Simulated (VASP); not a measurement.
# ZnS (F-43m) in VASP: further runs

Runs on ZnS. Level: LDA. Tasks: single point.

All numbers are computed with VASP 6.6.1; they aren't measurements. Logs are shortened: lines on timing, memory, paths and dates and some standing lists are left out, and cuts for length are marked.

## (1) The cell of the first run

Symmetry: F-43m, No. 216, cubic system. Conventional cell: a = 5.297 Å, b = 5.297 Å, c = 5.297 Å, α = 90.00°, β = 90.00°, γ = 90.00°. Within 3.0 Å of Zn (site symmetry -43m) lie 4 S at 2.29 Å. S (site symmetry -43m) has 4 Zn at 2.29 Å within 3.0 Å.

## (2) Single point, LDA

The input, INCAR:

```
ALGO = Normal
EDIFF = 1E-6
ENCUT = 500
GGA_COMPAT = F
ISIF = 2
ISMEAR = 0
LASPH = T
LCHARG = F
LREAL = F
LWAVE = F
NBANDS = 16
NELM = 120
PREC = Accurate
SIGMA = 0.01
```

The input, KPOINTS:

```
k-points
0
Gamma
  8 8 8
```

The input, POSCAR:

```
ZnS
1.0
    0.0000000000      2.6483185831      2.6483185831
    2.6483185831      0.0000000000      2.6483185831
    2.6483185831      2.6483185831      0.0000000000
Zn S
1 1
Direct
    0.0000000000      0.0000000000      0.0000000000
    0.2500000000      0.2500000000      0.2500000000
```

Potentials or basis: VASP PAW LDA potentials, release 64 (Zn, S).

Run with:

```bash
cat potpaw_LDA.64/Zn/POTCAR potpaw_LDA.64/S/POTCAR > POTCAR
mpirun -np 1 vasp_std > vasp.out
```

OUTCAR:

```text
EDIFF = 1E-6
   ENCUT = 500
   ISIF = 2
   ISMEAR = 0
   LASPH = T
   LREAL = F
   NELM = 120
   PREC = Accurate

 ion  position               nearest neighbor table
   1  0.000  0.000  0.000-   2 2.29   2 2.29   2 2.29   2 2.29
   2  0.250  0.250  0.250-   1 2.29   1 2.29   1 2.29   1 2.29

  LATTYP: Found a face centered cubic cell.
 ALAT       =     5.2966371662

  Lattice vectors:

 A1 = (   0.0000000000,   2.6483185831,   2.6483185831)
 A2 = (   2.6483185831,   0.0000000000,   2.6483185831)
 A3 = (   2.6483185831,   2.6483185831,   0.0000000000)

Analysis of symmetry for initial positions (statically):
=====================================================================
 Subroutine PRICEL returns:
 Original cell was already a primitive cell.

 Routine SETGRP: Setting up the symmetry group for a
 face centered cubic supercell.

 Subroutine GETGRP returns: Found 24 space group operations
 (whereof 24 operations were pure point group operations)
 out of a pool of 48 trial point group operations.

The static configuration has the point symmetry T_d .

Analysis of symmetry for dynamics (positions and initial velocities):
=====================================================================
 Subroutine PRICEL returns:
 Original cell was already a primitive cell.

 Routine SETGRP: Setting up the symmetry group for a
 face centered cubic supercell.

 Subroutine GETGRP returns: Found 24 space group operations
 (whereof 24 operations were pure point group operations)
 out of a pool of 48 trial point group operations.

The dynamic configuration has the point symmetry T_d .

 Subroutine INISYM returns: Found 24 space group operations
 (whereof 24 operations are pure point group operations),
 and found     1 'primitive' translations

----------------------------------------------------------------------------------------

                                     Primitive cell

  volume of cell :      37.1484

  direct lattice vectors                    reciprocal lattice vectors
     0.000000000  2.648318583  2.648318583    -0.188799038  0.188799038  0.188799038
     2.648318583  0.000000000  2.648318583     0.188799038 -0.188799038  0.188799038
     2.648318583  2.648318583  0.000000000     0.188799038  0.188799038 -0.188799038

  length of vectors
     3.745288058  3.745288058  3.745288058     0.327009526  0.327009526  0.327009526

  position of ions in fractional coordinates (direct lattice)
     0.000000000  0.000000000  0.000000000
     0.250000000  0.250000000  0.250000000

  ion indices of the primitive-cell ions
   primitive index   ion index
                 1           1
                 2           2

----------------------------------------------------------------------------------------

 KPOINTS: k-points

Automatic generation of k-mesh.
 Grid dimensions read from file:
 generate k-points for:    8    8    8

 Generating k-lattice:

  Cartesian coordinates                     Fractional coordinates (reciprocal lattice)
    -0.023599880  0.023599880  0.023599880     0.125000000  0.000000000  0.000000000
     0.023599880 -0.023599880  0.023599880     0.000000000  0.125000000  0.000000000
     0.023599880  0.023599880 -0.023599880     0.000000000  0.000000000  0.125000000

  Length of vectors
     0.040876191  0.040876191  0.040876191

  Shift w.r.t. Gamma in fractional coordinates (k-lattice)
     0.000000000  0.000000000  0.000000000

 Subroutine IBZKPT returns following result:
 ===========================================

 Found     29 irreducible k-points:

 Following reciprocal coordinates:
            Coordinates               Weight
  0.000000  0.000000  0.000000      1.000000
  0.125000  0.000000  0.000000      8.000000
  0.250000  0.000000  0.000000      8.000000
  0.375000  0.000000  0.000000      8.000000
  0.500000  0.000000  0.000000      4.000000
  0.125000  0.125000  0.000000      6.000000
[... 16 lines left out ...]
  0.500000  0.250000  0.125000     48.000000
 -0.375000  0.250000  0.125000     24.000000
 [... further k-points ...]
   k-points           NKPTS =     29   k-points in BZ     NKDIM =     29   number of bands    NBANDS=     16
   number of dos      NEDOS =    301   number of ions     NIONS =      2
   total plane-waves  NPLWV =  21952
   dimension x,y,z NGX =    28 NGY =   28 NGZ =   28
   dimension x,y,z NGXF=    56 NGYF=   56 NGZF=   56
   ions per type =               1   1
   NGX,Y,Z   is equivalent  to a cutoff of  12.43, 12.43, 12.43 a.u.
   NGXF,Y,Z  is equivalent  to a cutoff of  24.86, 24.86, 24.86 a.u.
 SYSTEM =  unknown system
   PREC   = accura    normal or accurate (medium, high low for compatibility)
   ISTART =      0    job   : 0-new  1-cont  2-samecut
   ICHARG =      2    charge: 1-file 2-atom 10-const
   ISPIN  =      1    spin polarized calculation?
   LNONCOLLINEAR =      F non collinear calculations
   LSORBIT =      F    spin-orbit coupling
   LASPH  =      T    aspherical Exc in radial PAW
   ENCUT  =  500.0 eV  36.75 Ry    6.06 a.u.   6.83  6.83  6.83*2*pi/ulx,y,z
   NELM   =    120;   NELMIN=  2; NELMDL= -5     # of ELM steps
   EDIFF  = 0.1E-05   stopping-criterion for ELM
   LREAL  =      F    real-space projection
   EDIFFG = 0.1E-04   stopping-criterion for IOM
   NSW    =      0    number of steps for IOM
   IBRION =     -1    ionic relax: 0-MD 1-quasi-New 2-CG
   NFREE  =      0    steps in history (QN), initial steepest desc. (CG)
   ISIF   =      2    stress and relaxation
   ISYM   =      2    0-nonsym 1-usesym 2-fastsym
   POTIM  = 0.5000    time-step for ionic-motion
   TEBEG  =    0.0;   TEEND  =   0.0 temperature during run
   PSTRESS=    0.0 pullay stress
   NELECT =      18.0000    total number of electrons
   NUPDOWN=      -1.0000    fix difference up-down
   EMIN   =  10.00;   EMAX   =-10.00  energy-range for DOS
   EFERMI =   0.00;   METHOD = LEGACY
   ISMEAR =     0;   SIGMA  =   0.01  broadening in eV -4-tet -1-fermi 0-gaus
   EFERMI_NEDOS =   21; number of points for ismear=-14 and -15
   IALGO  =     38    algorithm
   IMIX   =      4    mixing-type and parameters
     AMIX     =   0.40;   BMIX     =  1.00
     AMIX_MAG =   1.60;   BMIX_MAG =  1.00
  volume/ion in A,a.u.               =      18.57       125.35
  Fermi-wavevector in a.u.,A,eV,Ry     =   1.285836  2.429877 22.495507  1.653373
  Thomas-Fermi vector in A             =   2.417946
   LORBIT       =      0    0 simple, 1 ext, 2 COOP (PROOUT), +10 PAW based schemes
   GGA     = CA    functional components
   LHFCALC =     F    Hartree Fock is set to
   AEXX    =    0.0000 exact exchange contribution
   IVDW    =     0    specifies the selected vdW correction
   LEPSILON=     F    determine dielectric tensor
   LRPA    =     F    only Hartree local field effects (RPA)
 non-spin polarized calculation
 Gauss-broadening in eV      SIGMA  =   0.01
  energy-cutoff  :      500.00
  volume of cell :       37.15
 maximum number of plane-waves:       960
   NGX = 13   NGY = 13   NGZ = 13

 number of electron      18.0000014 magnetization

 Free energy of the ion-electron system (eV)
  ---------------------------------------------------
  ext. energy  EPLUGINS =         0.00000000
  ---------------------------------------------------
  free energy    TOTEN  =        -8.20738576 eV

  energy without entropy =       -8.20738576  energy(sigma->0) =       -8.20738576

 E-fermi :   2.5574     XC(G=0): -10.3168

 val. band max:        2.5146257407   @ k =   0.0000   0.0000   0.0000
 cond. band min:       4.6750773473   @ k =   0.0000   0.0000   0.0000
 fundamental gap:      2.1604516065
 Fermi energy:         2.5573635826

 k-point     1 :       0.0000    0.0000    0.0000
  band No.  band energies     occupation
      1     -11.0337      2.00000
      2      -4.2426      2.00000
      3      -4.2426      2.00000
      4      -4.2426      2.00000
      5      -3.6894      2.00000
      6      -3.6894      2.00000
[... 8 lines left out ...]
     15      14.3407      0.00000
     16      14.3745      0.00000

 k-point     2 :       0.1250    0.0000    0.0000
  band No.  band energies     occupation
      1     -10.9015      2.00000
      2      -4.2464      2.00000
      3      -4.2192      2.00000
      4      -4.2192      2.00000
      5      -3.6915      2.00000
      6      -3.6915      2.00000
[... 8 lines left out ...]
     15      13.6729      0.00000
     16      15.1569      0.00000

 k-point     3 :       0.2500    0.0000    0.0000
  band No.  band energies     occupation
      1     -10.5535      2.00000
      2      -4.2093      2.00000
      3      -4.1682      2.00000
      4      -4.1682      2.00000
      5      -3.6882      2.00000
      6      -3.6882      2.00000
[... 8 lines left out ...]
     15      13.4549      0.00000
     16      14.5892      0.00000

 k-point     4 :       0.3750    0.0000    0.0000
  band No.  band energies     occupation
      1     -10.1522      2.00000
      2      -4.1286      2.00000
      3      -4.1286      2.00000
      4      -3.9909      2.00000
      5      -3.6685      2.00000
      6      -3.6685      2.00000
[... 8 lines left out ...]
     15      14.6409      0.00000
     16      14.6409      0.00000

 k-point     5 :       0.5000    0.0000    0.0000
  band No.  band energies     occupation
      1      -9.9650      2.00000
      2      -4.1164      2.00000
      3      -4.1164      2.00000
      4      -3.6545      2.00000
      5      -3.6545      2.00000
      6      -3.4696      2.00000
[... 8 lines left out ...]
     15      16.0615      0.00000
     16      16.0615      0.00000

 k-point     6 :       0.1250    0.1250    0.0000
  band No.  band energies     occupation
      1     -10.8574      2.00000
      2      -4.2700      2.00000
      3      -4.1996      2.00000
      4      -4.1996      2.00000
      5      -3.7093      2.00000
      6      -3.6765      2.00000
[... 8 lines left out ...]
     15      14.5477      0.00000
     16      15.7486      0.00000

 k-point     7 :       0.2500    0.1250    0.0000
  band No.  band energies     occupation
      1     -10.5803      2.00000
      2      -4.2690      2.00000
      3      -4.1462      2.00000
      4      -4.1456      2.00000
      5      -3.7191      2.00000
      6      -3.6648      2.00000
[... 8 lines left out ...]
     15      14.5012      0.00000
     16      16.1804      0.00000

 k-point     8 :       0.3750    0.1250    0.0000
  band No.  band energies     occupation
      1     -10.1903      2.00000
      2      -4.1782      2.00000
      3      -4.0978      2.00000
      4      -4.0545      2.00000
      5      -3.6896      2.00000
      6      -3.6511      2.00000
[... 8 lines left out ...]
     15      15.3075      0.00000
     16      15.5570      0.00000

 k-point     9 :       0.5000    0.1250    0.0000
  band No.  band energies     occupation
      1      -9.9197      2.00000
      2      -4.1223      2.00000
      3      -4.0810      2.00000
      4      -3.7737      2.00000
      5      -3.6510      2.00000
      6      -3.5179      2.00000
[... 8 lines left out ...]
     15      16.0807      0.00000
     16      16.0905      0.00000
[... 172 lines left out ...]
 k-point    19 :       0.5000    0.3750    0.0000
  band No.  band energies     occupation
      1      -9.6654      2.00000
      2      -4.2691      2.00000
      3      -3.8975      2.00000
      4      -3.8792      2.00000
      5      -3.6169      2.00000
      6      -3.4723      2.00000
[... 8 lines left out ...]
     15      16.3654      0.00000
     16      17.5740      0.00000

 k-point    20 :      -0.3750    0.3750    0.0000
  band No.  band energies     occupation
      1      -9.6314      2.00000
      2      -4.1769      2.00000
      3      -3.9278      2.00000
      4      -3.8108      2.00000
      5      -3.6494      2.00000
      6      -3.2807      2.00000
[... 8 lines left out ...]
     15      15.0517      0.00000
     16      18.5955      0.00000

 k-point    21 :       0.5000    0.5000    0.0000
  band No.  band energies     occupation
      1      -9.6039      2.00000
      2      -4.3174      2.00000
      3      -3.8596      2.00000
      4      -3.8596      2.00000
      5      -3.6016      2.00000
      6      -3.4431      2.00000
[... 8 lines left out ...]
     15      16.3592      0.00000
     16      17.2005      0.00000

 k-point    22 :       0.3750    0.2500    0.1250
  band No.  band energies     occupation
      1     -10.2790      2.00000
      2      -4.2395      2.00000
      3      -4.0987      2.00000
      4      -4.0698      2.00000
      5      -3.7178      2.00000
      6      -3.6453      2.00000
[... 8 lines left out ...]
     15      15.4081      0.00000
     16      17.7737      0.00000

 k-point    23 :       0.5000    0.2500    0.1250
  band No.  band energies     occupation
      1      -9.9419      2.00000
      2      -4.1321      2.00000
      3      -4.0670      2.00000
      4      -3.9255      2.00000
      5      -3.6714      2.00000
      6      -3.6092      2.00000
[... 8 lines left out ...]
     15      16.4280      0.00000
     16      17.0051      0.00000

 k-point    24 :      -0.3750    0.2500    0.1250
  band No.  band energies     occupation
      1      -9.7892      2.00000
      2      -4.1100      2.00000
      3      -4.0407      2.00000
      4      -3.7631      2.00000
      5      -3.6760      2.00000
      6      -3.3772      2.00000
[... 8 lines left out ...]
     15      16.0536      0.00000
     16      16.9763      0.00000

 [... further k-points ...]

------------------------ aborting loop because EDIFF is reached ----------------------------------------

  FORCE on cell =-STRESS in cart. coord.  units (eV):
  Direction    XX          YY          ZZ          XY          YZ          ZX
  --------------------------------------------------------------------------------------
  -------------------------------------------------------------------------------------
  Total        0.0542558      0.0542558      0.0542558     -0.0000000      0.0000000      0.0000000
  in kB        2.3400013      2.3400013      2.3400013     -0.0000000      0.0000000      0.0000000
  external PRESSURE =       2.3400013 kB  Pullay stress =       0.0000000 kB

 VOLUME and BASIS-vectors are now :
 -----------------------------------------------------------------------------
  energy-cutoff  :      500.00
  volume of cell :       37.15
      direct lattice vectors                 reciprocal lattice vectors
     0.000000000  2.648318583  2.648318583    -0.188799038  0.188799038  0.188799038
     2.648318583  0.000000000  2.648318583     0.188799038 -0.188799038  0.188799038
     2.648318583  2.648318583  0.000000000     0.188799038  0.188799038 -0.188799038

 POSITION                                       TOTAL-FORCE (eV/Angst)
 -----------------------------------------------------------------------------------
      0.00000      0.00000      0.00000        -0.000000     -0.000000     -0.000000
      1.32416      1.32416      1.32416         0.000000      0.000000      0.000000
 -----------------------------------------------------------------------------------
    total drift:                                0.000001      0.000001      0.000001

  FREE ENERGIE OF THE ION-ELECTRON SYSTEM (eV)
  ---------------------------------------------------
  free  energy   TOTEN  =        -8.2073857621 eV

  energy  without entropy=       -8.2073857621  energy(sigma->0) =       -8.20738576
```

It took 8.3 s on 1 thread of Intel Xeon 8481C, shared host; peak memory 0.14 GiB.

Results:

* Free energy: -8.2074 eV
* Pressure: 0.2 GPa
* Band gap on the k mesh: 2.16 eV

## (3) Single point, LDA

This run uses another cell than the first one, of 19.79 Å³/atom.

The input, INCAR:

```
SYSTEM = ZnS
PREC = Accurate ; ENCUT = 500
EDIFF = 1E-6 ; ISMEAR = 0
SIGMA = 0.1 ; LREAL = .False.
LASPH = .True. ; NELM = 120
ALGO = Normal ; ISIF = 2
LWAVE = .False. ; LCHARG = .False.
NBANDS = 16 ; GGA_COMPAT = .False.
```

The input, KPOINTS:

```
Automatic mesh
0
Gamma
  6 6 6
  0 0 0
```

The input, POSCAR:

```
ZnS
1.0
    0.0000000000      2.7050000000      2.7050000000
    2.7050000000      0.0000000000      2.7050000000
    2.7050000000      2.7050000000      0.0000000000
Zn S
1 1
Direct
    0.0000000000      0.0000000000      0.0000000000
    0.2500000000      0.2500000000      0.2500000000
```

Potentials or basis: VASP PAW LDA potentials, release 64 (Zn, S).

Run with:

```bash
cat potpaw_LDA.64/Zn/POTCAR potpaw_LDA.64/S/POTCAR > POTCAR
mpirun -np 1 vasp_std > vasp.out
```

It took 5.9 s on 1 thread of Intel Xeon 8481C, shared host; peak memory 0.14 GiB.

It converged, with:

- Free energy: -8.1696 eV
- Pressure: -4.5 GPa
- Band gap on the k mesh: 1.87 eV

Levels at points of the mesh, in eV from the valence-band top:
```csv
k point,band 6,band 7,band 8,band 9,band 10,band 11,band 12,band 13
"(0.00, 0.00, 0.00)",-6.01,0.00,0.00,0.00,1.87,6.25,6.25,6.25
"(0.50, 0.00, 0.00)",-5.80,-5.36,-0.87,-0.87,3.10,6.79,6.79,8.61
"(0.50, 0.50, 0.00)",-5.79,-4.65,-2.24,-2.24,3.20,3.90,10.69,11.75
```

Caveat: the cell stands under tension.
